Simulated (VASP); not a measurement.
Mo12PS23 (a cell with a defect): electric field gradients with PBE

System: Mo12PS23 (a cell with a defect).

```xyz
36
Lattice="9.5070 0.0000 0.0000 -3.1690 5.4889 0.0000 0.0000 0.0000 12.3240" Properties=species:S:1:pos:R:3 pbc="T T T"
Mo    0.0000    1.8296    3.0810
Mo   -1.5845    4.5741    3.0810
Mo    3.1690    1.8296    3.0810
Mo    1.5845    4.5741    3.0810
Mo    6.3380    1.8296    3.0810
Mo    4.7535    4.5741    3.0810
Mo    1.5845    0.9148    9.2430
Mo    0.0000    3.6592    9.2430
Mo    4.7535    0.9148    9.2430
Mo    3.1690    3.6592    9.2430
Mo    7.9225    0.9148    9.2430
Mo    6.3380    3.6592    9.2430
P     0.0000    1.8296    7.6779
S    -1.5845    4.5741    7.6779
S     3.1690    1.8296    7.6779
S     1.5845    4.5741    7.6779
S     6.3380    1.8296    7.6779
S     4.7535    4.5741    7.6779
S     1.5845    0.9148    1.5159
S     0.0000    3.6592    1.5159
S     4.7535    0.9148    1.5159
S     3.1690    3.6592    1.5159
S     7.9225    0.9148    1.5159
S     6.3380    3.6592    1.5159
S     0.0000    1.8296   10.8081
S    -1.5845    4.5741   10.8081
S     3.1690    1.8296   10.8081
S     1.5845    4.5741   10.8081
S     6.3380    1.8296   10.8081
S     4.7535    4.5741   10.8081
S     1.5845    0.9148    4.6461
S     0.0000    3.6592    4.6461
S     4.7535    0.9148    4.6461
S     3.1690    3.6592    4.6461
S     7.9225    0.9148    4.6461
S     6.3380    3.6592    4.6461
```

```yaml
Program: VASP 6.6.1
Task: electric field gradients
Functional: PBE
Potentials_or_basis: VASP PAW PBE potentials, release 64 (Mo_sv, P, S)
Cutoff: 520 eV
k_mesh: 3 × 4 × 2
Occupations: fermi-dirac, width 0.01 eV
Spin: no spin polarisation
Dipole_correction: no
Charge: -1
Further_INCAR_settings: LREAL = Auto; ALGO = Normal; EDIFF = 1e-08; NBANDS = 180; NELECT = 312.0
```

The largest force is 0.871 eV/Å and the largest electric field gradient by atom is Mo -81.6, -79.7, -79.6, -79.8, -80.0, -90.2, -90.1, -73.9, -72.9, -88.8, -72.1 (each value once); P -61.4; S -51.7, -50.7, -50.3, -51.4, -51.2, -52.2, -52.1, -52.3, -49.1, -45.0, -47.3, -47.4, -50.8, -52.0, -50.9, -52.4 (each value once) V/Å².

Forces in eV/Å, atoms in the order of the input:
```
Mo   0.001  0.001  0.002
Mo   0.007  0.004 -0.044
Mo  -0.003 -0.007 -0.030
Mo  -0.004  0.003 -0.026
Mo   0.001 -0.006 -0.041
Mo  -0.004  0.004 -0.046
Mo   0.079 -0.011  0.356
Mo   0.027  0.074  0.356
Mo   0.040  0.042  0.162
Mo   0.034  0.002  0.076
Mo  -0.101 -0.060  0.295
Mo  -0.052 -0.029  0.036
P   -0.005 -0.004 -0.871
S   -0.018 -0.010 -0.030
S   -0.085  0.000  0.025
S   -0.043 -0.074  0.050
S    0.086  0.005  0.027
S    0.056  0.079  0.058
S   -0.002 -0.001  0.038
S   -0.003 -0.002  0.038
S    0.002  0.003  0.043
S    0.002  0.000  0.047
S    0.001  0.000  0.041
S    0.001  0.001  0.048
S   -0.003 -0.002 -0.136
S   -0.136 -0.078 -0.068
S    0.053  0.069 -0.111
S    0.082  0.006 -0.122
S   -0.053  0.084 -0.096
S    0.038 -0.093 -0.096
S   -0.034  0.022  0.031
S    0.002 -0.040  0.030
S   -0.003 -0.007 -0.024
S   -0.001  0.006 -0.026
S    0.037  0.020  0.030
S   -0.002  0.001 -0.024
```

Levels at points of the mesh, in eV from the Fermi level:
```csv
k point,band 154,band 155,band 156,band 157,band 158,band 159
"(0.00, 0.00, 0.00)",-1.21,-1.10,-0.34,0.67,0.67,0.72
"(0.00, 0.50, 0.00)",-1.10,-1.01,-0.95,0.42,0.43,0.44
"(0.00, 0.00, 0.50)",-1.18,-0.91,-0.41,0.72,0.73,0.73
"(0.00, 0.50, 0.50)",-1.15,-1.02,-0.97,0.45,0.45,0.57
```

Electric field gradients, principal values (V/Å²):
| atom | least | middle | greatest (by size) |
| --- | --- | --- | --- |
| 1 Mo | 40.550 | 41.079 | -81.629 |
| 2 Mo | 39.569 | 40.158 | -79.726 |
| 3 Mo | 39.516 | 40.074 | -79.590 |
| 4 Mo | 39.719 | 40.032 | -79.751 |
| 5 Mo | 39.592 | 40.126 | -79.718 |
| 6 Mo | 39.752 | 40.221 | -79.973 |
| 7 Mo | 43.107 | 47.074 | -90.181 |
| 8 Mo | 43.002 | 47.147 | -90.149 |
| 9 Mo | 29.653 | 44.288 | -73.941 |
| 10 Mo | 31.644 | 41.250 | -72.894 |
| 11 Mo | 40.575 | 48.183 | -88.758 |
| 12 Mo | 32.839 | 39.233 | -72.072 |
| 13 P | 30.464 | 30.944 | -61.408 |
| 14 S | 23.925 | 27.817 | -51.741 |
| 15 S | 22.246 | 28.502 | -50.748 |
| 16 S | 21.493 | 28.775 | -50.268 |
| 17 S | 22.928 | 28.424 | -51.353 |
| 18 S | 22.139 | 29.054 | -51.193 |
| 19 S | 25.807 | 26.438 | -52.245 |
| 20 S | 25.801 | 26.430 | -52.231 |
| 21 S | 26.007 | 26.134 | -52.141 |
| 22 S | 26.070 | 26.120 | -52.190 |
| 23 S | 25.794 | 26.437 | -52.231 |
| 24 S | 26.065 | 26.227 | -52.293 |
| 25 S | 24.377 | 24.687 | -49.064 |
| 26 S | 21.568 | 23.402 | -44.970 |
| 27 S | 18.544 | 28.768 | -47.312 |
| 28 S | 18.541 | 28.733 | -47.273 |
| 29 S | 18.526 | 28.860 | -47.385 |
| 30 S | 18.510 | 28.820 | -47.331 |
| 31 S | 24.955 | 25.828 | -50.783 |
| 32 S | 24.945 | 25.845 | -50.790 |
| 33 S | 25.842 | 26.186 | -52.028 |
| 34 S | 25.359 | 26.917 | -52.276 |
| 35 S | 25.121 | 25.775 | -50.896 |
| 36 S | 25.882 | 26.540 | -52.422 |

Wall time 12 min on 1 × NVIDIA H100 80GB with 1 thread of AMD EPYC 7R13 Processor (Zen 3) (shared host), peak memory 2.2 GiB.

Caveat: the cell carries a net charge on a neutralising background, which shifts energy and pressure; the cell is charged against a uniform background, so pressure and absolute levels hang on convention; without QUAD_EFG the Cq values of the log hold for a quadrupole moment of 1 mb, not for the nuclei.
